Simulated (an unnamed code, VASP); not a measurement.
## Two plane-wave programs on Hg

```
Hg
1.0
     5.57949    0.00000    0.00000
    -2.78975    4.83198    0.00000
     0.00000    0.00000    3.28346
Hg
3
Direct
  0.33333 0.66667 0.50000
  0.00000 0.00000 0.00000
  0.66667 0.33333 0.50000
```

Alike in both runs: functional PBE; k mesh 8 × 8 × 9; occupations fermi-dirac, width 0.05 eV; no spin polarisation.

The unnamed code relaxed the structure, and its values are those at the end. VASP's run is a single point on that final structure, the one shown.

|  | VASP | unnamed code |
| --- | --- | --- |
| version | VASP 6.6.1 | unnamed code |
| potentials or method | VASP PAW PBE potentials, release 64 (Hg) | PAW with the unnamed code's default frozen-core files, scalar-relativistic |
| plane-wave cutoff (eV) | 520 | 420 |
| valence electrons in the cell | 36 | 60 |

|  | VASP | unnamed code | unnamed code less VASP |
| --- | --- | --- | --- |
| pressure (GPa) | 0.1 | 0.0 | -0.08 |

VASP's potentials hold 36 valence electrons a cell and the unnamed code's 60, so a difference there can come from the potentials and not from the codes.

Neither program's run includes spin-orbit coupling.

Time and hardware:

- unnamed code: 84 s of wall time on 1 thread of an Arm Neoverse V1, started by `dft run input.yaml --threads 1 --pin off --max-ram 3072MiB --backend cpu --events-out ev --progress --plain --runs-dir out`.

Each run was timed once on a shared host, so it is rough. The unnamed code's time covers its whole relaxation, of 14 steps. The unnamed code was a development build. These times show the scale of the cost.
